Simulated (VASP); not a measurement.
# Mn (R-3) in VASP: further runs

Runs on Mn. Level: PBE. Tasks: single point.

Everything below comes from runs of VASP 6.6.1. Logs are shortened: lines on timing, memory, paths and dates and some standing lists are left out, and cuts for length are marked.

## 1. The cell of the first run

The structure is trigonal, space group R-3 (No. 148). The conventional cell has a = 9.616 Å, b = 9.616 Å, c = 2.576 Å, α = 90.00°, β = 90.00°, γ = 120.00°. Mn (site symmetry 1) has 11 Mn at 2.33 to 2.79 Å within 3.1 Å.

## 2. Single point, PBE

INCAR

```
SYSTEM = Mn
PREC = Accurate
ENCUT = 520
EDIFF = 1E-7
ISMEAR = 0
SIGMA = 0.1
LREAL = .False.
LASPH = .True.
NELM = 80
ALGO = Fast
ISIF = 2
LWAVE = .False.
LCHARG = .False.
GGA = PE
NBANDS = 48
```

KPOINTS

```
regular mesh
0
Gamma
  6 6 6
  0 0 0
```

POSCAR

```
Mn
1.0
    4.8082004006      2.7760157956      0.8587045628
   -4.8082004006      2.7760157956      0.8587045628
    0.0000000000     -5.5520315912      0.8587045629
Mn
6
Direct
    0.4601365873      0.2266286867      0.0556046492
    0.0556046492      0.4601365873      0.2266286867
    0.2266286867      0.0556046492      0.4601365873
    0.5398634127      0.7733713133      0.9443953508
    0.9443953508      0.5398634127      0.7733713133
    0.7733713133      0.9443953508      0.5398634127
```

Potentials or basis: VASP PAW PBE potentials, release 64 (Mn_pv).

Command:

```
$ cat potpaw_PBE.64/Mn_pv/POTCAR > POTCAR
$ mpirun -np 1 vasp_std > vasp.out
```

OUTCAR:

```text
SYSTEM = Mn
   PREC = Accurate
   ENCUT = 520
   EDIFF = 1E-7
   ISMEAR = 0
   LREAL = .False.
   LASPH = .True.
   NELM = 80
   ISIF = 2
   GGA = PE

 ion  position               nearest neighbor table
   1  0.460  0.227  0.056-   5 2.33   6 2.33   6 2.35   5 2.35   2 2.37   3 2.37   4 2.63   3 2.79
                             2 2.79
   2  0.056  0.460  0.227-   4 2.33   6 2.33   6 2.35   4 2.35   1 2.37   3 2.37   5 2.63   3 2.79
                             1 2.79
   3  0.227  0.056  0.460-   4 2.33   5 2.33   5 2.35   4 2.35   2 2.37   1 2.37   6 2.63   1 2.79
                             2 2.79
   4  0.540  0.773  0.944-   2 2.33   3 2.33   3 2.35   2 2.35   5 2.37   6 2.37   1 2.63   6 2.79
                             5 2.79
   5  0.944  0.540  0.773-   1 2.33   3 2.33   3 2.35   1 2.35   4 2.37   6 2.37   2 2.63   6 2.79
                             4 2.79
   6  0.773  0.944  0.540-   1 2.33   2 2.33   2 2.35   1 2.35   5 2.37   4 2.37   3 2.63   4 2.79
                             5 2.79

  LATTYP: Found a trigonal (rhomboedric) cell.
 ALAT       =     5.6180448838
 COS(alpha) =    -0.4649564261

  Lattice vectors:

 A1 = (   4.8082004006,   2.7760157956,   0.8587045628)
 A2 = (  -4.8082004006,   2.7760157956,   0.8587045628)
 A3 = (   0.0000000000,  -5.5520315912,   0.8587045629)

Analysis of symmetry for initial positions (statically):
=====================================================================
 Subroutine PRICEL returns:
 Original cell was already a primitive cell.

 Routine SETGRP: Setting up the symmetry group for a
 trigonal (rhombohedral) supercell.

 Subroutine GETGRP returns: Found  6 space group operations
 (whereof  6 operations were pure point group operations)
 out of a pool of 12 trial point group operations.

The static configuration has the point symmetry S_6 .

Analysis of symmetry for dynamics (positions and initial velocities):
=====================================================================
 Subroutine PRICEL returns:
 Original cell was already a primitive cell.

 Routine SETGRP: Setting up the symmetry group for a
 trigonal (rhombohedral) supercell.

 Subroutine GETGRP returns: Found  6 space group operations
 (whereof  6 operations were pure point group operations)
 out of a pool of 12 trial point group operations.

The dynamic configuration has the point symmetry S_6 .

 Subroutine INISYM returns: Found  6 space group operations
 (whereof  6 operations are pure point group operations),
 and found     1 'primitive' translations

----------------------------------------------------------------------------------------

                                     Primitive cell

  volume of cell :      68.7701

  direct lattice vectors                    reciprocal lattice vectors
     4.808200401  2.776015796  0.858704563     0.103989010  0.060038083  0.388181626
    -4.808200401  2.776015796  0.858704563    -0.103989010  0.060038083  0.388181626
     0.000000000 -5.552031591  0.858704563     0.000000000 -0.120076166  0.388181626

  length of vectors
     5.618044884  5.618044884  5.618044884     0.406329005  0.406329005  0.406329005

  position of ions in fractional coordinates (direct lattice)
     0.460136587  0.226628687  0.055604649
     0.055604649  0.460136587  0.226628687
     0.226628687  0.055604649  0.460136587
     0.539863413  0.773371313  0.944395351
     0.944395351  0.539863413  0.773371313
     0.773371313  0.944395351  0.539863413

  ion indices of the primitive-cell ions
   primitive index   ion index
                 1           1
                 2           2
                 3           3
                 4           4
                 5           5
                 6           6

----------------------------------------------------------------------------------------

 KPOINTS: regular mesh

Automatic generation of k-mesh.
 Grid dimensions read from file:
 generate k-points for:    6    6    6

 Generating k-lattice:

  Cartesian coordinates                     Fractional coordinates (reciprocal lattice)
     0.017331502  0.010006347  0.064696938     0.166666667  0.000000000 -0.000000000
    -0.017331502  0.010006347  0.064696938     0.000000000  0.166666667 -0.000000000
     0.000000000 -0.020012694  0.064696938     0.000000000  0.000000000  0.166666667

  Length of vectors
     0.067721501  0.067721501  0.067721501

  Shift w.r.t. Gamma in fractional coordinates (k-lattice)
     0.000000000  0.000000000  0.000000000

 Subroutine IBZKPT returns following result:
 ===========================================

 Found     40 irreducible k-points:

 Following reciprocal coordinates:
            Coordinates               Weight
  0.000000  0.000000  0.000000      1.000000
  0.166667  0.000000  0.000000      6.000000
  0.333333  0.000000 -0.000000      6.000000
  0.500000  0.000000  0.000000      3.000000
  0.166667  0.166667  0.000000      6.000000
  0.333333  0.166667  0.000000      6.000000
[... 16 lines left out ...]
  0.333333  0.333333  0.166667      6.000000
  0.500000  0.333333  0.166667      6.000000
 [... further k-points ...]
   k-points           NKPTS =     40   k-points in BZ     NKDIM =     40   number of bands    NBANDS=     48
   number of dos      NEDOS =    301   number of ions     NIONS =      6
   total plane-waves  NPLWV =  74088
   dimension x,y,z NGX =    42 NGY =   42 NGZ =   42
   dimension x,y,z NGXF=    84 NGYF=   84 NGZF=   84
   ions per type =               6
   NGX,Y,Z   is equivalent  to a cutoff of  12.43, 12.43, 12.43 a.u.
   NGXF,Y,Z  is equivalent  to a cutoff of  24.86, 24.86, 24.86 a.u.
 SYSTEM =  Mn
   PREC   = accura    normal or accurate (medium, high low for compatibility)
   ISTART =      0    job   : 0-new  1-cont  2-samecut
   ICHARG =      2    charge: 1-file 2-atom 10-const
   ISPIN  =      1    spin polarized calculation?
   LNONCOLLINEAR =      F non collinear calculations
   LSORBIT =      F    spin-orbit coupling
   LASPH  =      T    aspherical Exc in radial PAW
   ENCUT  =  520.0 eV  38.22 Ry    6.18 a.u.  10.45 10.45 10.45*2*pi/ulx,y,z
   NELM   =     80;   NELMIN=  2; NELMDL= -5     # of ELM steps
   EDIFF  = 0.1E-06   stopping-criterion for ELM
   LREAL  =      F    real-space projection
   EDIFFG = 0.1E-05   stopping-criterion for IOM
   NSW    =      0    number of steps for IOM
   IBRION =     -1    ionic relax: 0-MD 1-quasi-New 2-CG
   NFREE  =      0    steps in history (QN), initial steepest desc. (CG)
   ISIF   =      2    stress and relaxation
   ISYM   =      2    0-nonsym 1-usesym 2-fastsym
   POTIM  = 0.5000    time-step for ionic-motion
   TEBEG  =    0.0;   TEEND  =   0.0 temperature during run
   PSTRESS=    0.0 pullay stress
   NELECT =      78.0000    total number of electrons
   NUPDOWN=      -1.0000    fix difference up-down
   EMIN   =  10.00;   EMAX   =-10.00  energy-range for DOS
   EFERMI =   0.00;   METHOD = LEGACY
   ISMEAR =     0;   SIGMA  =   0.10  broadening in eV -4-tet -1-fermi 0-gaus
   EFERMI_NEDOS =   21; number of points for ismear=-14 and -15
   IALGO  =     68    algorithm
   IMIX   =      4    mixing-type and parameters
     AMIX     =   0.40;   BMIX     =  1.00
     AMIX_MAG =   1.60;   BMIX_MAG =  1.00
  volume/ion in A,a.u.               =      11.46        77.35
  Fermi-wavevector in a.u.,A,eV,Ry     =   1.707287  3.226305 39.658654  2.914829
  Thomas-Fermi vector in A             =   2.786167
   LORBIT       =      0    0 simple, 1 ext, 2 COOP (PROOUT), +10 PAW based schemes
   GGA     = PE    functional components
   LHFCALC =     F    Hartree Fock is set to
   AEXX    =    0.0000 exact exchange contribution
   IVDW    =     0    specifies the selected vdW correction
   LEPSILON=     F    determine dielectric tensor
   LRPA    =     F    only Hartree local field effects (RPA)
 non-spin polarized calculation
 RMM-DIIS sequential band-by-band and
 Gauss-broadening in eV      SIGMA  =   0.10
  energy-cutoff  :      520.00
  volume of cell :       68.77
 maximum number of plane-waves:      1863
 NGX is ok and might be reduce to    42
   NGX = 21   NGY = 21   NGZ = 21

 number of electron      78.0000014 magnetization

 Free energy of the ion-electron system (eV)
  ---------------------------------------------------
  ext. energy  EPLUGINS =         0.00000000
  ---------------------------------------------------
  free energy    TOTEN  =       -51.78136500 eV

  energy without entropy =      -51.73875024  energy(sigma->0) =      -51.76005762

 E-fermi :   9.7233     XC(G=0): -13.5358

 val. band max:        9.7190207595   @ k =   0.5000   0.3333  -0.0000
 cond. band min:       9.7304182241   @ k =   0.3333   0.0000  -0.1667
 fundamental gap:      0.0113974646
 Fermi energy:         9.7232691319

 k-point     1 :       0.0000    0.0000    0.0000
  band No.  band energies     occupation
      1     -38.7373      2.00000
      2     -38.5802      2.00000
      3     -38.5756      2.00000
      4     -38.5756      2.00000
      5     -38.4885      2.00000
      6     -38.4885      2.00000
[... 40 lines left out ...]
     47      10.8099      0.00000
     48      11.2874      0.00000

 k-point     2 :       0.1667    0.0000    0.0000
  band No.  band energies     occupation
      1     -38.6911      2.00000
      2     -38.6304      2.00000
      3     -38.6145      2.00000
      4     -38.5687      2.00000
      5     -38.5254      2.00000
      6     -38.4669      2.00000
[... 40 lines left out ...]
     47      10.9917      0.00000
     48      11.3540      0.00000

 k-point     3 :       0.3333    0.0000   -0.0000
  band No.  band energies     occupation
      1     -38.6877      2.00000
      2     -38.6772      2.00000
      3     -38.6300      2.00000
      4     -38.6225      2.00000
      5     -38.5672      2.00000
      6     -38.5325      2.00000
[... 40 lines left out ...]
     47      11.0944      0.00000
     48      11.2250      0.00000

 k-point     4 :       0.5000    0.0000    0.0000
  band No.  band energies     occupation
      1     -38.7307      2.00000
      2     -38.7137      2.00000
      3     -38.6551      2.00000
      4     -38.6406      2.00000
      5     -38.5619      2.00000
      6     -38.5317      2.00000
[... 958 lines left out ...]
     47      10.9886      0.00000
     48      11.3182      0.00000

 k-point    23 :       0.3333    0.3333    0.1667
  band No.  band energies     occupation
      1     -38.7019      2.00000
      2     -38.6407      2.00000
      3     -38.6138      2.00000
      4     -38.5134      2.00000
      5     -38.4495      2.00000
      6     -38.4278      2.00000
[... 40 lines left out ...]
     47      11.1309      0.00000
     48      11.2026      0.00000

 k-point    24 :       0.5000    0.3333    0.1667
  band No.  band energies     occupation
      1     -38.7435      2.00000
      2     -38.6773      2.00000
      3     -38.6261      2.00000
      4     -38.5557      2.00000
      5     -38.4592      2.00000
      6     -38.3668      2.00000
[... 40 lines left out ...]
     47      10.8903      0.00000
     48      10.9975      0.00000

 [... further k-points ...]
[... 5 lines left out ...]
  --------------------------------------------------------------------------------------
  -------------------------------------------------------------------------------------
  Total        0.0663532      0.0663532     -0.0282507      0.0000003     -0.0000000      0.0000000
  in kB        1.5458704      1.5458704     -0.6581740      0.0000059     -0.0000000      0.0000000
  external PRESSURE =       0.8111889 kB  Pullay stress =       0.0000000 kB

 VOLUME and BASIS-vectors are now :
 -----------------------------------------------------------------------------
  energy-cutoff  :      520.00
  volume of cell :       68.77
      direct lattice vectors                 reciprocal lattice vectors
     4.808200401  2.776015796  0.858704563     0.103989010  0.060038083  0.388181626
    -4.808200401  2.776015796  0.858704563    -0.103989010  0.060038083  0.388181626
     0.000000000 -5.552031591  0.858704563     0.000000000 -0.120076166  0.388181626

 POSITION                                       TOTAL-FORCE (eV/Angst)
 -----------------------------------------------------------------------------------
      1.12275      1.59775      0.63748         0.002852      0.000701      0.002426
     -1.94507      0.17346      0.63748        -0.002033      0.002120      0.002426
      0.82232     -1.77121      0.63748        -0.000819     -0.002821      0.002426
     -1.12275     -1.59775      1.93864        -0.002852     -0.000701     -0.002426
      1.94507     -0.17346      1.93864         0.002033     -0.002120     -0.002426
     -0.82232      1.77121      1.93864         0.000819      0.002821     -0.002426
 -----------------------------------------------------------------------------------
    total drift:                               -0.000000      0.000000      0.000000

  FREE ENERGIE OF THE ION-ELECTRON SYSTEM (eV)
  ---------------------------------------------------
  free  energy   TOTEN  =       -51.7813650036 eV

  energy  without entropy=      -51.7387502439  energy(sigma->0) =      -51.76005762
```

Wall time 9.8 min (1 thread of Intel Xeon 8259CL, shared host); peak memory 0.26 GiB.

Results:

```
Free energy            : -51.7814 eV
Pressure               : 0.1 GPa
Largest force          : 0.004 eV/Å
Band gap on the k mesh : zero (bands 39 and 40 overlap by 0.95 eV)
```

Forces on the atoms (eV/Å):
```
Mn   0.003  0.001  0.002
Mn  -0.002  0.002  0.002
Mn  -0.001 -0.003  0.002
Mn  -0.003 -0.001 -0.002
Mn   0.002 -0.002 -0.002
Mn   0.001  0.003 -0.002
```

Stress tensor (GPa, compression positive):
```
 0.15  0.00  0.00
 0.00  0.15  0.00
 0.00  0.00 -0.07
```

Caveat: the k points lie up to 0.43 Å⁻¹ apart, too coarse for converged energies and pressures of a metal; the run has no spin polarisation. Spin polarisation is off, so any magnetic state and its effect on volume and gap are missing.

(Part 1 of 2 ends here.)
